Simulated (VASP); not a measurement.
# NaTe2 (C2/m) in VASP: further runs

NaTe2 is run at these levels: PBE; tasks: single point, relaxation of cell and atoms.

Everything below comes from runs of VASP 6.6.1. Logs are shortened: lines on timing, memory, paths and dates and some standing lists are left out, and cuts for length are marked.

## Step 1: The cell of the first run

Symmetry: C2/m, No. 12, monoclinic system. Conventional cell: a = 6.184 Å, b = 6.184 Å, c = 4.688 Å, α = 90.00°, β = 109.26°, γ = 90.00°. Within 3.7 Å of Na (site symmetry 2/m) lie 8 Te at 2.81 to 3.56 Å. Te (site symmetry -1) has 4 Na at 2.81 to 3.56 Å and 4 Te at 3.09 Å within 3.7 Å.

## Step 2: Single point, PBE

Contents of INCAR:

```
  ALGO = Normal
  EDIFF = 1E-6
  ENCUT = 520
  GGA = PE
  ISIF = 2
  ISMEAR = 0
  LASPH = True
  LCHARG = True
  LELF = True
  LREAL = False
  LVHAR = True
  LWAVE = False
  NBANDS = 16
  NELM = 60
  PREC = Accurate
  SIGMA = 0.1
```

Contents of KPOINTS:

```
k-points
0
Gamma
  4 4 4
```

Contents of POSCAR:

```
NaTe2
1.0
    3.0920763000     -3.0920763000      0.0000000000
    3.0920763000      3.0920763000      0.0000000000
   -1.5460381500      0.0000000000      4.4258655900
Na Te
1 2
Direct
    0.0000000000      0.0000000000      0.5000000000
    0.5000000000      0.0000000000      0.0000000000
    0.0000000000      0.5000000000      0.0000000000
```

Potentials or basis: VASP PAW PBE potentials, release 64 (Na_pv, Te).

Started as:

```console
> cat potpaw_PBE.64/Na_pv/POTCAR potpaw_PBE.64/Te/POTCAR > POTCAR
> mpirun -np 1 vasp_std > vasp.out
```

OUTCAR:

```text
EDIFF = 1E-6
   ENCUT = 520
   GGA = PE
   ISIF = 2
   ISMEAR = 0
   LASPH = True
   LREAL = False
   NELM = 60
   PREC = Accurate

 ion  position               nearest neighbor table
   1  0.000  0.000  0.500-   2 2.81   3 2.81   3 2.81   2 2.81
   2  0.500  0.000  0.000-   1 2.81   1 2.81   3 3.09   3 3.09   3 3.09   3 3.09
   3  0.000  0.500  0.000-   1 2.81   1 2.81   2 3.09   2 3.09   2 3.09   2 3.09

  LATTYP: Found a base centered monoclinic cell.
 ALAT       =     6.1841526000
 B/A-ratio  =     1.0000000000
 C/A-ratio  =     0.7580869599
 COS(beta)  =    -0.3297774704

  Lattice vectors:

 A1 = (   3.0920763000,  -3.0920763000,   0.0000000000)
 A2 = (   3.0920763000,   3.0920763000,   0.0000000000)
 A3 = (  -1.5460381500,   0.0000000000,   4.4258655900)

Analysis of symmetry for initial positions (statically):
=====================================================================
 Subroutine PRICEL returns:
 Original cell was already a primitive cell.

 Routine SETGRP: Setting up the symmetry group for a
 base centered monoclinic supercell.

 Subroutine GETGRP returns: Found  4 space group operations
 (whereof  4 operations were pure point group operations)
 out of a pool of  4 trial point group operations.

The static configuration has the point symmetry C_2h.

Analysis of symmetry for dynamics (positions and initial velocities):
=====================================================================
 Subroutine PRICEL returns:
 Original cell was already a primitive cell.

 Routine SETGRP: Setting up the symmetry group for a
 base centered monoclinic supercell.

 Subroutine GETGRP returns: Found  4 space group operations
 (whereof  4 operations were pure point group operations)
 out of a pool of  4 trial point group operations.

The dynamic configuration has the point symmetry C_2h.

 Subroutine INISYM returns: Found  4 space group operations
 (whereof  4 operations are pure point group operations),
 and found     1 'primitive' translations

----------------------------------------------------------------------------------------

                                     Primitive cell

  volume of cell :      84.6308

  direct lattice vectors                    reciprocal lattice vectors
     3.092076300 -3.092076300  0.000000000     0.161703642 -0.161703642  0.056486126
     3.092076300  3.092076300  0.000000000     0.161703642  0.161703642  0.056486126
    -1.546038150  0.000000000  4.425865590     0.000000000  0.000000000  0.225944503

  length of vectors
     4.372856239  4.372856239  4.688125444     0.235556401  0.235556401  0.225944503

  position of ions in fractional coordinates (direct lattice)
     0.000000000  0.000000000  0.500000000
     0.500000000  0.000000000  0.000000000
     0.000000000  0.500000000  0.000000000

  ion indices of the primitive-cell ions
   primitive index   ion index
                 1           1
                 2           2
                 3           3

----------------------------------------------------------------------------------------

 KPOINTS: k-points

Automatic generation of k-mesh.
 Grid dimensions read from file:
 generate k-points for:    4    4    4

 Generating k-lattice:

  Cartesian coordinates                     Fractional coordinates (reciprocal lattice)
     0.040425911 -0.040425911  0.014121531     0.250000000  0.000000000  0.000000000
     0.040425911  0.040425911  0.014121531     0.000000000  0.250000000  0.000000000
     0.000000000  0.000000000  0.056486126     0.000000000  0.000000000  0.250000000

  Length of vectors
     0.058889100  0.058889100  0.056486126

  Shift w.r.t. Gamma in fractional coordinates (k-lattice)
     0.000000000  0.000000000  0.000000000

 Subroutine IBZKPT returns following result:
 ===========================================

 Found     24 irreducible k-points:

 Following reciprocal coordinates:
            Coordinates               Weight
  0.000000  0.000000  0.000000      1.000000
  0.250000  0.000000  0.000000      4.000000
  0.500000  0.000000  0.000000      2.000000
  0.250000  0.250000  0.000000      2.000000
  0.500000  0.250000  0.000000      4.000000
 -0.250000  0.250000  0.000000      2.000000
[... 16 lines left out ...]
 -0.250000  0.250000  0.500000      2.000000
  0.500000  0.500000  0.500000      1.000000
   k-points           NKPTS =     24   k-points in BZ     NKDIM =     24   number of bands    NBANDS=     16
   number of dos      NEDOS =    301   number of ions     NIONS =      3
   total plane-waves  NPLWV =  46656
   dimension x,y,z NGX =    36 NGY =   36 NGZ =   36
   dimension x,y,z NGXF=    72 NGYF=   72 NGZF=   72
   ions per type =               1   2
   NGX,Y,Z   is equivalent  to a cutoff of  13.69, 13.69, 12.77 a.u.
   NGXF,Y,Z  is equivalent  to a cutoff of  27.37, 27.37, 25.53 a.u.
 SYSTEM =  unknown system
   PREC   = accura    normal or accurate (medium, high low for compatibility)
   ISTART =      0    job   : 0-new  1-cont  2-samecut
   ICHARG =      2    charge: 1-file 2-atom 10-const
   ISPIN  =      1    spin polarized calculation?
   LNONCOLLINEAR =      F non collinear calculations
   LSORBIT =      F    spin-orbit coupling
   LASPH  =      T    aspherical Exc in radial PAW
   ENCUT  =  520.0 eV  38.22 Ry    6.18 a.u.   8.13  8.13  8.72*2*pi/ulx,y,z
   NELM   =     60;   NELMIN=  2; NELMDL= -5     # of ELM steps
   EDIFF  = 0.1E-05   stopping-criterion for ELM
   LREAL  =      F    real-space projection
   EDIFFG = 0.1E-04   stopping-criterion for IOM
   NSW    =      0    number of steps for IOM
   IBRION =     -1    ionic relax: 0-MD 1-quasi-New 2-CG
   NFREE  =      0    steps in history (QN), initial steepest desc. (CG)
   ISIF   =      2    stress and relaxation
   ISYM   =      2    0-nonsym 1-usesym 2-fastsym
   POTIM  = 0.5000    time-step for ionic-motion
   TEBEG  =    0.0;   TEEND  =   0.0 temperature during run
   PSTRESS=    0.0 pullay stress
   NELECT =      19.0000    total number of electrons
   NUPDOWN=      -1.0000    fix difference up-down
   EMIN   =  10.00;   EMAX   =-10.00  energy-range for DOS
   EFERMI =   0.00;   METHOD = LEGACY
   ISMEAR =     0;   SIGMA  =   0.10  broadening in eV -4-tet -1-fermi 0-gaus
   EFERMI_NEDOS =   21; number of points for ismear=-14 and -15
   IALGO  =     38    algorithm
   IMIX   =      4    mixing-type and parameters
     AMIX     =   0.40;   BMIX     =  1.00
     AMIX_MAG =   1.60;   BMIX_MAG =  1.00
  volume/ion in A,a.u.               =      28.21       190.37
  Fermi-wavevector in a.u.,A,eV,Ry     =   0.994985  1.880249 13.469699  0.989995
  Thomas-Fermi vector in A             =   2.126974
   LORBIT       =      0    0 simple, 1 ext, 2 COOP (PROOUT), +10 PAW based schemes
   GGA     = PE    functional components
   LHFCALC =     F    Hartree Fock is set to
   AEXX    =    0.0000 exact exchange contribution
   IVDW    =     0    specifies the selected vdW correction
   LEPSILON=     F    determine dielectric tensor
   LRPA    =     F    only Hartree local field effects (RPA)
 non-spin polarized calculation
 Gauss-broadening in eV      SIGMA  =   0.10
  energy-cutoff  :      520.00
  volume of cell :       84.63
 maximum number of plane-waves:      2295
 NGX is ok and might be reduce to    36

 number of electron      18.9999993 magnetization

 Free energy of the ion-electron system (eV)
  ---------------------------------------------------
  ext. energy  EPLUGINS =         0.00000000
  ---------------------------------------------------
  free energy    TOTEN  =        -8.39918950 eV

  energy without entropy =       -8.39908513  energy(sigma->0) =       -8.39913731

 E-fermi :   5.5147     XC(G=0):  -8.8877

 val. band max:        5.3426267730   @ k =   0.0000   0.0000   0.0000
 cond. band min:       5.7405637654   @ k =   0.2500   0.0000   0.5000
 fundamental gap:      0.3979369924
 Fermi energy:         5.5146626687

 k-point     1 :       0.0000    0.0000    0.0000
  band No.  band energies     occupation
      1     -18.7082      2.00000
      2     -18.6549      2.00000
      3     -18.6396      2.00000
      4      -7.9312      2.00000
      5      -3.3804      2.00000
      6       1.2330      2.00000
[... 8 lines left out ...]
     15      11.6600      0.00000
     16      12.1860      0.00000

 k-point     2 :       0.2500    0.0000    0.0000
  band No.  band energies     occupation
      1     -18.7080      2.00000
      2     -18.6560      2.00000
      3     -18.6407      2.00000
      4      -7.4886      2.00000
      5      -4.4701      2.00000
      6       1.7881      2.00000
[... 8 lines left out ...]
     15      12.1047      0.00000
     16      13.3862      0.00000

 k-point     3 :       0.5000    0.0000    0.0000
  band No.  band energies     occupation
      1     -18.7078      2.00000
      2     -18.6574      2.00000
      3     -18.6416      2.00000
      4      -6.2790      2.00000
      5      -6.1795      2.00000
      6       3.1697      2.00000
[... 8 lines left out ...]
     15      12.4308      0.00000
     16      13.3575      0.00000

 k-point     4 :       0.2500    0.2500    0.0000
  band No.  band energies     occupation
      1     -18.7078      2.00000
      2     -18.6570      2.00000
      3     -18.6420      2.00000
      4      -7.0622      2.00000
      5      -4.8488      2.00000
      6       0.0868      2.00000
[... 8 lines left out ...]
     15      11.5066      0.00000
     16      11.5769      0.00000

 k-point     5 :       0.5000    0.2500    0.0000
  band No.  band energies     occupation
      1     -18.7075      2.00000
      2     -18.6580      2.00000
      3     -18.6432      2.00000
      4      -6.0173      2.00000
      5      -5.9411      2.00000
      6       0.4268      2.00000
[... 8 lines left out ...]
     15      11.8323      0.00000
     16      13.5290      0.00000

 k-point     6 :      -0.2500    0.2500    0.0000
  band No.  band energies     occupation
      1     -18.7077      2.00000
      2     -18.6568      2.00000
      3     -18.6421      2.00000
      4      -7.0919      2.00000
      5      -4.8053      2.00000
      6       0.2221      2.00000
[... 8 lines left out ...]
     15      13.2503      0.00000
     16      13.5391      0.00000

 k-point     7 :       0.5000    0.5000    0.0000
  band No.  band energies     occupation
      1     -18.7072      2.00000
      2     -18.6588      2.00000
      3     -18.6445      2.00000
      4      -5.7067      2.00000
      5      -5.6379      2.00000
      6      -0.8345      2.00000
[... 8 lines left out ...]
     15      11.9004      0.00000
     16      13.6923      0.00000

 k-point     8 :       0.0000    0.0000    0.2500
  band No.  band energies     occupation
      1     -18.7112      2.00000
      2     -18.6548      2.00000
      3     -18.6393      2.00000
      4      -7.8160      2.00000
      5      -3.3632      2.00000
      6       1.0880      2.00000
[... 8 lines left out ...]
     15      11.4484      0.00000
     16      12.1879      0.00000

 k-point     9 :       0.2500    0.0000    0.2500
  band No.  band energies     occupation
      1     -18.7109      2.00000
      2     -18.6559      2.00000
      3     -18.6404      2.00000
      4      -7.3432      2.00000
      5      -4.4960      2.00000
      6       1.3322      2.00000
[... 8 lines left out ...]
     15      11.6552      0.00000
     16      12.5520      0.00000
[... 172 lines left out ...]
 k-point    19 :       0.2500    0.0000    0.5000
  band No.  band energies     occupation
      1     -18.7130      2.00000
      2     -18.6557      2.00000
      3     -18.6401      2.00000
      4      -7.2862      2.00000
      5      -4.4213      2.00000
      6       0.9702      2.00000
[... 8 lines left out ...]
     15      12.6609      0.00000
     16      14.2329      0.00000

 k-point    20 :       0.5000    0.0000    0.5000
  band No.  band energies     occupation
      1     -18.7119      2.00000
      2     -18.6570      2.00000
      3     -18.6409      2.00000
      4      -6.1134      2.00000
      5      -6.1055      2.00000
      6       2.3031      2.00000
[... 8 lines left out ...]
     15      12.9459      0.00000
     16      13.3175      0.00000

 k-point    21 :       0.2500    0.2500    0.5000
  band No.  band energies     occupation
      1     -18.7119      2.00000
      2     -18.6567      2.00000
      3     -18.6412      2.00000
      4      -6.9309      2.00000
      5      -4.7514      2.00000
      6       0.2267      2.00000
[... 8 lines left out ...]
     15      13.4767      0.00000
     16      13.7420      0.00000

 k-point    22 :       0.5000    0.2500    0.5000
  band No.  band energies     occupation
      1     -18.7109      2.00000
      2     -18.6578      2.00000
      3     -18.6422      2.00000
      4      -5.9298      2.00000
      5      -5.8567      2.00000
      6       0.5676      2.00000
[... 8 lines left out ...]
     15      13.9132      0.00000
     16      14.3934      0.00000

 k-point    23 :      -0.2500    0.2500    0.5000
  band No.  band energies     occupation
      1     -18.7120      2.00000
      2     -18.6567      2.00000
      3     -18.6412      2.00000
      4      -6.8896      2.00000
      5      -4.8284      2.00000
      6       0.2361      2.00000
[... 8 lines left out ...]
     15      13.2572      0.00000
     16      13.6040      0.00000

 k-point    24 :       0.5000    0.5000    0.5000
  band No.  band energies     occupation
      1     -18.7100      2.00000
      2     -18.6588      2.00000
      3     -18.6433      2.00000
      4      -5.6876      2.00000
      5      -5.5781      2.00000
      6      -0.6120      2.00000
[... 8 lines left out ...]
     15      13.9653      0.00000
     16      14.9133      0.00000

------------------------ aborting loop because EDIFF is reached ----------------------------------------

  FORCE on cell =-STRESS in cart. coord.  units (eV):
  Direction    XX          YY          ZZ          XY          YZ          ZX
  --------------------------------------------------------------------------------------
  -------------------------------------------------------------------------------------
  Total        2.6003239      4.4949258      6.2669820      0.0000000      0.0000000      1.7997762
  in kB       49.2276839     85.0950880    118.6425327      0.0000000      0.0000000     34.0722226
  external PRESSURE =      84.3217682 kB  Pullay stress =       0.0000000 kB

 VOLUME and BASIS-vectors are now :
 -----------------------------------------------------------------------------
  energy-cutoff  :      520.00
  volume of cell :       84.63
      direct lattice vectors                 reciprocal lattice vectors
     3.092076300 -3.092076300  0.000000000     0.161703642 -0.161703642  0.056486126
     3.092076300  3.092076300  0.000000000     0.161703642  0.161703642  0.056486126
    -1.546038150  0.000000000  4.425865590     0.000000000  0.000000000  0.225944503

 POSITION                                       TOTAL-FORCE (eV/Angst)
 -----------------------------------------------------------------------------------
     -0.77302      0.00000      2.21293        -0.000000     -0.000000      0.000000
      1.54604     -1.54604      0.00000        -0.000000      0.000000      0.000000
      1.54604      1.54604      0.00000         0.000000      0.000000      0.000000
 -----------------------------------------------------------------------------------
    total drift:                                0.000000     -0.000000      0.000000

  FREE ENERGIE OF THE ION-ELECTRON SYSTEM (eV)
  ---------------------------------------------------
  free  energy   TOTEN  =        -8.3991894972 eV

  energy  without entropy=       -8.3990851293  energy(sigma->0) =       -8.39913731
```

Wall time 17 s (1 thread of Intel Xeon 6975P-C (Granite Rapids), shared host); peak memory 0.2 GiB.

Results:

* Free energy: -8.3992 eV
* Pressure: 8.4 GPa
* Band gap on the k mesh: zero (an odd number of electrons rules out a gap without spin polarisation)

Stress tensor (GPa, compression positive):
```
 4.92  0.00  3.41
 0.00  8.51  0.00
 3.41  0.00 11.86
```

Levels at points of the mesh, in eV from the Fermi level:
| k point | band 5 | band 6 | band 7 | band 8 | band 9 | band 10 | band 11 | band 12 | band 13 | band 14 |
| --- | --- | --- | --- | --- | --- | --- | --- | --- | --- | --- |
| (0.00, 0.00, 0.00) | -8.90 | -4.28 | -4.19 | -3.11 | -0.17 | 1.77 | 2.06 | 2.24 | 2.25 | 5.21 |
| (0.50, 0.00, 0.00) | -11.69 | -2.34 | -2.26 | -2.01 | -1.90 | -1.73 | -1.53 | 3.99 | 4.00 | 6.56 |
| (0.50, 0.50, 0.00) | -11.15 | -6.35 | -5.91 | -2.10 | -1.40 | 2.51 | 3.69 | 3.99 | 4.82 | 5.03 |
| (0.00, 0.00, 0.50) | -8.86 | -5.06 | -4.27 | -4.22 | -0.35 | 2.05 | 2.16 | 2.20 | 5.51 | 5.86 |
| (0.50, 0.00, 0.50) | -11.62 | -3.21 | -3.06 | -2.28 | -2.01 | -1.84 | -1.54 | 5.86 | 5.90 | 7.26 |
| (0.50, 0.50, 0.50) | -11.09 | -6.13 | -5.82 | -2.80 | -2.09 | 2.09 | 2.86 | 3.70 | 3.91 | 7.47 |

Caveat: the k points lie up to 0.37 Å⁻¹ apart, too coarse for converged energies and pressures of a metal; spin-orbit coupling is left out, which moves the levels of the heavy elements; an odd number of electrons without spin polarisation forces a metal; a magnetic or distorted state may lie lower.

[end of part 1 of 2]

The gap in the log of VASP goes by the Fermi energy; the results here count the filled bands.